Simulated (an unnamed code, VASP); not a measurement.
## Si: VASP beside the unnamed code

```
CELL_PARAMETERS angstrom
2.56445 0.00000 0.00000
0.00000 2.56445 0.00000
0.00000 0.00000 2.56445
ATOMIC_POSITIONS crystal
Si 0.00000 0.00000 0.00000
```

Alike in both runs: task single point; functional LDA; k mesh 14 × 14 × 14; occupations fermi-dirac, width 0.1 eV; no spin polarisation.

```csv
,VASP,unnamed code
version,VASP 6.6.1,unnamed code
potentials or method,"VASP PAW LDA potentials, release 64 (Si), cutoff 520 eV","plane waves (420 eV) with PAW, scalar-relativistic"
valence electrons in the cell,4,4
```

VASP gave:

| Item | Value |
| --- | --- |
| pressure (GPa) | -6.8 |

What did the unnamed code give for the same quantities?

Pressure (GPa): -6.9.

LDA's correlation is that of Perdew and Zunger in VASP and of Perdew and Wang (1992) in the unnamed code.
